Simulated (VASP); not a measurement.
# ZrB (P6_3mc) in VASP: relaxation of cell and atoms with PBE

Aim: the relaxation of cell and atoms of ZrB with PBE.

Everything below comes from runs of VASP 6.6.1. Logs are shortened: lines on timing, memory, paths and dates and some standing lists are left out, and cuts for length are marked.

## 1. The cell of the first run

Symmetry: P6_3mc, No. 186, hexagonal system. The conventional cell has a = 3.710 Å, b = 3.710 Å, c = 6.058 Å, α = 90.00°, β = 90.00°, γ = 120.00°. Zr (site symmetry 3m) has 4 B at 2.27 Å within 3.0 Å. Within 3.0 Å of B (site symmetry 3m) lie 4 Zr at 2.27 Å.

## 2. Relaxation of cell and atoms, PBE

File INCAR:

```
PREC = Accurate ; ENCUT = 600
EDIFF = 1E-6 ; ISMEAR = -1
SIGMA = 0.05 ; LREAL = False
LASPH = True ; NELM = 100
ALGO = Normal ; ISIF = 3
LWAVE = False ; LCHARG = False
GGA = PE ; IBRION = 2
NSW = 80 ; EDIFFG = -0.03
```

File KPOINTS:

```
regular mesh
0
Gamma
  14 14 8
```

File POSCAR:

```
ZrB
1.0
    3.7100000000      0.0000000000      0.0000000000
   -1.8550000000      3.2129542480      0.0000000000
    0.0000000000      0.0000000000      6.0584300000
Zr B
2 2
Direct
    0.3333333333      0.6666666667      0.0000000000
    0.6666666667      0.3333333333      0.5000000000
    0.3333333333      0.6666666667      0.3750000000
    0.6666666667      0.3333333333      0.8750000000
```

Potentials or basis: VASP PAW PBE potentials, release 64 (Zr_sv, B).

Launch:

```
cat potpaw_PBE.64/Zr_sv/POTCAR potpaw_PBE.64/B/POTCAR > POTCAR
mpirun -np 1 vasp_std > vasp.out
```

OUTCAR:

```text
PREC = Accurate
   ENCUT = 600
   EDIFF = 1E-6
   ISMEAR = -1
   LREAL = False
   LASPH = True
   NELM = 100
   ISIF = 3
   GGA = PE
   IBRION = 2
   NSW = 80
   EDIFFG = -0.03

 ion  position               nearest neighbor table
   1  0.333  0.667  0.000-   4 2.27   4 2.27   4 2.27   3 2.27   2 3.71   2 3.71   2 3.71   2 3.71
                             2 3.71   2 3.71
   2  0.667  0.333  0.500-   3 2.27   3 2.27   3 2.27   4 2.27   1 3.71   1 3.71   1 3.71   1 3.71
                             1 3.71   1 3.71
   3  0.333  0.667  0.375-   2 2.27   2 2.27   2 2.27   1 2.27
   4  0.667  0.333  0.875-   1 2.27   1 2.27   1 2.27   2 2.27

  LATTYP: Found a hexagonal cell.
 ALAT       =     3.7100000000
 C/A-ratio  =     1.6330000000

  Lattice vectors:

 A1 = (   3.7100000000,   0.0000000000,   0.0000000000)
 A2 = (  -1.8550000000,   3.2129542480,   0.0000000000)
 A3 = (   0.0000000000,   0.0000000000,   6.0584300000)

Analysis of symmetry for initial positions (statically):
=====================================================================
 Subroutine PRICEL returns:
 Original cell was already a primitive cell.

 Routine SETGRP: Setting up the symmetry group for a
 hexagonal supercell.

 Subroutine GETGRP returns: Found 12 space group operations
 (whereof  6 operations were pure point group operations)
 out of a pool of 24 trial point group operations.

The static configuration has the point symmetry C_3v.
 The point group associated with its full space group is C_6v.

Analysis of symmetry for dynamics (positions and initial velocities):
=====================================================================
 Subroutine PRICEL returns:
 Original cell was already a primitive cell.

 Routine SETGRP: Setting up the symmetry group for a
 hexagonal supercell.

 Subroutine GETGRP returns: Found 12 space group operations
 (whereof  6 operations were pure point group operations)
 out of a pool of 24 trial point group operations.

The dynamic configuration has the point symmetry C_3v.
 The point group associated with its full space group is C_6v.

 Subroutine INISYM returns: Found 12 space group operations
 (whereof  6 operations are pure point group operations),
 and found     1 'primitive' translations

----------------------------------------------------------------------------------------

                                     Primitive cell

  volume of cell :      72.2169

  direct lattice vectors                    reciprocal lattice vectors
     3.710000000  0.000000000  0.000000000     0.269541779  0.155620019  0.000000000
    -1.855000000  3.212954248  0.000000000     0.000000000  0.311240037  0.000000000
     0.000000000  0.000000000  6.058430000     0.000000000  0.000000000  0.165059265

  length of vectors
     3.710000000  3.710000000  6.058430000     0.311240037  0.311240037  0.165059265

  position of ions in fractional coordinates (direct lattice)
     0.333333333  0.666666667  0.000000000
     0.666666667  0.333333333  0.500000000
     0.333333333  0.666666667  0.375000000
     0.666666667  0.333333333  0.875000000

  ion indices of the primitive-cell ions
   primitive index   ion index
                 1           1
                 2           2
                 3           3
                 4           4

----------------------------------------------------------------------------------------

 KPOINTS: regular mesh

Automatic generation of k-mesh.
 Grid dimensions read from file:
 generate k-points for:   14   14    8

 Generating k-lattice:

  Cartesian coordinates                     Fractional coordinates (reciprocal lattice)
     0.019252984  0.011115716  0.000000000     0.071428571 -0.000000000  0.000000000
     0.000000000  0.022231431  0.000000000     0.000000000  0.071428571  0.000000000
     0.000000000  0.000000000  0.020632408     0.000000000  0.000000000  0.125000000

  Length of vectors
     0.022231431  0.022231431  0.020632408

  Shift w.r.t. Gamma in fractional coordinates (k-lattice)
     0.000000000  0.000000000  0.000000000

 Subroutine IBZKPT returns following result:
 ===========================================

 Found    120 irreducible k-points:

 Following reciprocal coordinates:
            Coordinates               Weight
  0.000000  0.000000  0.000000      1.000000
  0.071429 -0.000000  0.000000      6.000000
  0.142857 -0.000000  0.000000      6.000000
  0.214286 -0.000000  0.000000      6.000000
  0.285714  0.000000  0.000000      6.000000
  0.357143 -0.000000  0.000000      6.000000
[... 16 lines left out ...]
  0.285714  0.285714  0.000000      6.000000
  0.357143  0.285714  0.000000      6.000000
 [... further k-points ...]
   k-points           NKPTS =    120   k-points in BZ     NKDIM =    120   number of bands    NBANDS=     19
   number of dos      NEDOS =    301   number of ions     NIONS =      4
   total plane-waves  NPLWV =  43200
   dimension x,y,z NGX =    30 NGY =   30 NGZ =   48
   dimension x,y,z NGXF=    60 NGYF=   60 NGZF=   96
   ions per type =               2   2
   NGX,Y,Z   is equivalent  to a cutoff of  13.44, 13.44, 13.17 a.u.
   NGXF,Y,Z  is equivalent  to a cutoff of  26.89, 26.89, 26.34 a.u.
 SYSTEM =  unknown system
   PREC   = accura    normal or accurate (medium, high low for compatibility)
   ISTART =      0    job   : 0-new  1-cont  2-samecut
   ICHARG =      2    charge: 1-file 2-atom 10-const
   ISPIN  =      1    spin polarized calculation?
   LNONCOLLINEAR =      F non collinear calculations
   LSORBIT =      F    spin-orbit coupling
   LASPH  =      T    aspherical Exc in radial PAW
   ENCUT  =  600.0 eV  44.10 Ry    6.64 a.u.   7.41  7.41 12.10*2*pi/ulx,y,z
   NELM   =    100;   NELMIN=  2; NELMDL= -5     # of ELM steps
   EDIFF  = 0.1E-05   stopping-criterion for ELM
   LREAL  =      F    real-space projection
   EDIFFG = -.3E-01   stopping-criterion for IOM
   NSW    =     80    number of steps for IOM
   IBRION =      2    ionic relax: 0-MD 1-quasi-New 2-CG
   NFREE  =      1    steps in history (QN), initial steepest desc. (CG)
   ISIF   =      3    stress and relaxation
   ISYM   =      2    0-nonsym 1-usesym 2-fastsym
   POTIM  = 0.5000    time-step for ionic-motion
   TEBEG  =    0.0;   TEEND  =   0.0 temperature during run
   PSTRESS=    0.0 pullay stress
   NELECT =      30.0000    total number of electrons
   NUPDOWN=      -1.0000    fix difference up-down
   EMIN   =  10.00;   EMAX   =-10.00  energy-range for DOS
   EFERMI =   0.00;   METHOD = LEGACY
   ISMEAR =    -1;   SIGMA  =   0.05  broadening in eV -4-tet -1-fermi 0-gaus
   EFERMI_NEDOS =   21; number of points for ismear=-14 and -15
   IALGO  =     38    algorithm
   IMIX   =      4    mixing-type and parameters
     AMIX     =   0.40;   BMIX     =  1.00
     AMIX_MAG =   1.60;   BMIX_MAG =  1.00
  volume/ion in A,a.u.               =      18.05       121.84
  Fermi-wavevector in a.u.,A,eV,Ry     =   1.221525  2.308348 20.301574  1.492124
  Thomas-Fermi vector in A             =   2.356704
   LORBIT       =      0    0 simple, 1 ext, 2 COOP (PROOUT), +10 PAW based schemes
   GGA     = PE    functional components
   LHFCALC =     F    Hartree Fock is set to
   AEXX    =    0.0000 exact exchange contribution
   IVDW    =     0    specifies the selected vdW correction
   LEPSILON=     F    determine dielectric tensor
   LRPA    =     F    only Hartree local field effects (RPA)
 conjugate gradient relaxation of ions
 non-spin polarized calculation
  energy-cutoff  :      600.00
  volume of cell :       72.22
 maximum number of plane-waves:      2442
 NGX is ok and might be reduce to    30

--------------------------------------- Ionic step        1  -------------------------------------------

 number of electron      29.9999999 magnetization

 Free energy of the ion-electron system (eV)
  ---------------------------------------------------
  ext. energy  EPLUGINS =         0.00000000
  ---------------------------------------------------
  free energy    TOTEN  =       -28.63680731 eV

  energy without entropy =      -28.61134569  energy(sigma->0) =      -28.62407650

------------------------ aborting loop because EDIFF is reached ----------------------------------------

  FORCE on cell =-STRESS in cart. coord.  units (eV):
  Direction    XX          YY          ZZ          XY          YZ          ZX
  --------------------------------------------------------------------------------------
  -------------------------------------------------------------------------------------
  Total        1.7933392      1.7933392     -0.5289307      0.0000000      0.0000000      0.0000000
  in kB       39.7863839     39.7863839    -11.7346671      0.0000000      0.0000000      0.0000000
  external PRESSURE =      22.6127002 kB  Pullay stress =       0.0000000 kB
[... 95 lines left out ...]
  FREE ENERGIE OF THE ION-ELECTRON SYSTEM (eV)
  ---------------------------------------------------
  free  energy   TOTEN  =       -28.7526150200 eV

  energy  without entropy=      -28.7276057655  energy(sigma->0) =      -28.74011039

[... ionic steps 4 to 19 ...]

--------------------------------------- Ionic step       20  -------------------------------------------

 number of electron      30.0000000 magnetization

------------------------ aborting loop because EDIFF is reached ----------------------------------------

  FORCE on cell =-STRESS in cart. coord.  units (eV):
  Direction    XX          YY          ZZ          XY          YZ          ZX
  --------------------------------------------------------------------------------------
  -------------------------------------------------------------------------------------
  Total        0.1035653      0.1035653      0.6090774      0.0000000      0.0000000      0.0000000
  in kB        2.3324797      2.3324797     13.7175354      0.0000000      0.0000000      0.0000000
  external PRESSURE =       6.1274983 kB  Pullay stress =       0.0000000 kB
[... 61 lines left out ...]
  energy  without entropy=      -29.6882781912  energy(sigma->0) =      -29.71042252

--------------------------------------- Ionic step       22  -------------------------------------------

 number of electron      30.0000000 magnetization

 Free energy of the ion-electron system (eV)
  ---------------------------------------------------
  ext. energy  EPLUGINS =         0.00000000
  ---------------------------------------------------
  free energy    TOTEN  =       -29.73332939 eV

  energy without entropy =      -29.68765040  energy(sigma->0) =      -29.71048990

 E-fermi :   5.4150     XC(G=0): -10.3638

 val. band max:        5.4116517344   @ k =   0.4286   0.1429   0.0000
 cond. band min:       5.4184517504   @ k =   0.3571   0.2143   0.0000
 fundamental gap:      0.0068000160
 Fermi energy:         5.4149742206

 k-point     1 :       0.0000    0.0000    0.0000
  band No.  band energies     occupation
      1     -42.3810      2.00000
      2     -42.3070      2.00000
      3     -20.5992      2.00000
      4     -20.4930      2.00000
      5     -20.4930      2.00000
      6     -20.3249      2.00000
[... 11 lines left out ...]
     18       8.1536      0.00000
     19       9.0043      0.00000
[... 489 lines left out ...]
      3     -20.5861      2.00000
      4     -20.4790      2.00000
      5     -20.4571      2.00000
      6     -20.3908      2.00000
[... 11 lines left out ...]
     18       7.6711      0.00000
     19       8.7213      0.00000

 [... further k-points ...]

------------------------ aborting loop because EDIFF is reached ----------------------------------------

  FORCE on cell =-STRESS in cart. coord.  units (eV):
  Direction    XX          YY          ZZ          XY          YZ          ZX
  --------------------------------------------------------------------------------------
  -------------------------------------------------------------------------------------
  Total       -0.0721790     -0.0721790     -0.1063877      0.0000000     -0.0000000      0.0000000
  in kB       -1.6178451     -1.6178451     -2.3846131      0.0000000     -0.0000000      0.0000000
  external PRESSURE =      -1.8734345 kB  Pullay stress =       0.0000000 kB
[... 19 lines left out ...]
  FREE ENERGIE OF THE ION-ELECTRON SYSTEM (eV)
  ---------------------------------------------------
  free  energy   TOTEN  =       -29.7333293923 eV

  energy  without entropy=      -29.6876504006  energy(sigma->0) =      -29.71048990

 reached required accuracy - stopping structural energy minimisation
```

Run time: 32 min. Hardware: 1 thread of AMD EPYC 7R13 (Zen 3), shared host; peak memory 0.32 GiB.

Results:

| Item | Value |
| --- | --- |
| Free energy | -29.7333 eV |
| Relaxed volume | 17.87 Å³/atom |
| Relaxed cell | a = 4.131 Å, b = 4.131 Å, c = 4.836 Å, α = 90.00°, β = 90.00°, γ = 120.00° |
| Space group after relaxing (to 0.1 Å) | P6_3/mmc (No. 194) |
| Energy gained by relaxing | 274.1 meV/atom |
| Ionic steps | 22 |
| Pressure after relaxing | -0.2 GPa |
| Largest force after relaxing | 0.026 eV/Å |
| Band gap on the k mesh | zero (bands 15 and 16 overlap by 1.61 eV) |

Forces in eV/Å, atoms in the order of the input:
```
Zr   0.000  0.000  0.026
Zr   0.000  0.000  0.026
B    0.000  0.000 -0.026
B    0.000  0.000 -0.026
```

Step by step:
| step | energy change (eV) | largest force (eV/Å) | pressure (GPa) | volume (Å³) |
| --- | --- | --- | --- | --- |
| 1 | 0.0000 | 0.5127 | 2.26 | 72.22 |
| 2 | -0.0945 | 0.4283 | -1.82 | 74.89 |
| 3 | -0.1158 | 0.3370 | -4.41 | 76.82 |
| 4 | -0.1703 | 0.3326 | -4.41 | 76.59 |
| 5 | -0.3352 | 0.4030 | -4.32 | 75.83 |
| 6 | -0.7139 | 0.7158 | -3.03 | 73.80 |
| 7 | -0.3236 | 0.1512 | 13.37 | 67.70 |
| 8 | -0.7149 | 1.2852 | -0.71 | 72.84 |
| 9 | -0.8552 | 1.2193 | 3.35 | 70.51 |
| 10 | -0.7744 | 1.0280 | 6.89 | 69.28 |
| 11 | -0.8472 | 1.1970 | 4.14 | 70.18 |
| 12 | -0.8889 | 0.8596 | 4.01 | 70.37 |
| 13 | -0.8933 | 0.6516 | 4.08 | 70.48 |
| 14 | -0.9391 | 0.5499 | 2.84 | 70.97 |
| 15 | -1.0231 | 0.3278 | -0.15 | 72.43 |
| 16 | -1.0296 | 0.0547 | -5.05 | 75.34 |
| 17 | -1.0499 | 0.1591 | -2.91 | 74.01 |
| 18 | -1.0675 | 0.1209 | -2.18 | 73.36 |
| 19 | -1.0938 | 0.0109 | 0.23 | 71.42 |
| 20 | -1.0942 | 0.0042 | 0.61 | 71.14 |
| 21 | -1.0958 | 0.0121 | 0.33 | 71.26 |
| 22 | -1.0965 | 0.0257 | -0.19 | 71.48 |

Final structure:
```
Zr B
1.0
     4.13114    0.00000    0.00000
    -2.06557    3.57767    0.00000
     0.00000    0.00000    4.83630
Zr B
2 2
Direct
  0.33333 0.66667 0.93697
  0.66667 0.33333 0.43697
  0.33333 0.66667 0.43803
  0.66667 0.33333 0.93803
```

Levels at points of the mesh, in eV from the Fermi level:
| k point | band 13 | band 14 | band 15 | band 16 | band 17 | band 18 |
| --- | --- | --- | --- | --- | --- | --- |
| (0.00, 0.00, 0.00) | -0.84 | -0.84 | -0.09 | 1.40 | 1.40 | 2.74 |
| (0.50, 0.00, 0.00) | 0.07 | 0.11 | 0.28 | 0.64 | 1.46 | 2.30 |
| (0.00, 0.00, 0.50) | -1.42 | -1.42 | -1.26 | -1.26 | 3.99 | 3.99 |
| (0.50, 0.00, 0.50) | -0.66 | -0.66 | -0.19 | -0.19 | 2.80 | 2.80 |

Caveat: a cell axis changed by over 15 % at a fixed basis, so the end point is rough.
